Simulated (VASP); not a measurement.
**Sn2TeSe: single point with LDA**

Crystal: Sn2TeSe.

```
Sn Se Te
1.0
     6.08868    0.00000    0.00000
     0.00000    6.08868    0.00000
     0.00000    0.00000    5.99478
Sn Se Te
4 2 2
Cartesian
  0.0000 0.0000 0.0000
  0.0000 3.0443 2.9974
  3.0443 0.0000 2.9974
  3.0443 3.0443 0.0000
  3.0443 3.0443 2.9974
  0.0000 0.0000 2.9974
  0.0000 3.0443 0.0000
  3.0443 0.0000 0.0000
```

```
Program                : VASP 6.6.1
Task                   : single point
Functional             : LDA
Potentials or basis    : VASP PAW LDA potentials, release 64 (Sn_d, Se, Te)
Cutoff                 : 500 eV
k mesh                 : 2 × 2 × 2
Occupations            : fermi-dirac, width 0.01 eV
Spin                   : no spin polarisation
Dipole correction      : no
Further INCAR settings : ALGO = Normal; EDIFF = 1e-06; NBANDS = 50
```

The pressure is 0.0 GPa and the band gap on the k mesh is 0.11 eV.

Levels at points of the mesh, in eV from the valence-band top:
| k point | band 36 | band 37 | band 38 | band 39 | band 40 | band 41 | band 42 | band 43 | band 44 | band 45 |
| --- | --- | --- | --- | --- | --- | --- | --- | --- | --- | --- |
| (0.00, 0.00, 0.00) | -4.07 | -4.07 | -2.69 | -2.49 | -2.49 | 2.04 | 2.11 | 2.11 | 3.35 | 3.35 |
| (0.50, 0.00, 0.00) | -3.38 | -2.34 | -2.34 | -1.13 | -1.13 | 0.77 | 0.77 | 1.91 | 1.91 | 2.99 |
| (0.50, 0.50, 0.00) | -2.35 | -1.40 | -1.40 | -1.16 | -1.16 | 0.75 | 0.75 | 0.97 | 0.97 | 1.01 |
| (0.00, 0.00, 0.50) | -3.42 | -2.26 | -2.02 | -1.26 | -0.69 | 0.78 | 0.90 | 1.77 | 2.00 | 2.71 |
| (0.50, 0.00, 0.50) | -2.41 | -1.12 | -1.12 | -1.09 | -1.09 | 0.59 | 0.59 | 0.73 | 0.73 | 1.20 |
| (0.50, 0.50, 0.50) | -2.11 | -0.85 | -0.85 | 0.00 | 0.00 | 0.11 | 0.11 | 0.21 | 0.21 | 0.24 |

It took 64 s on 1 thread of Intel(R) Xeon(R) Processor (Emerald Rapids), on a shared host, peak memory 0.28 GiB.

Caveat: the k points lie up to 0.52 Å⁻¹ apart; semilocal functionals underestimate gaps, and a narrow one can read as zero; spin-orbit coupling is left out, which moves the levels of the heavy elements. A k mesh can miss the band edges.
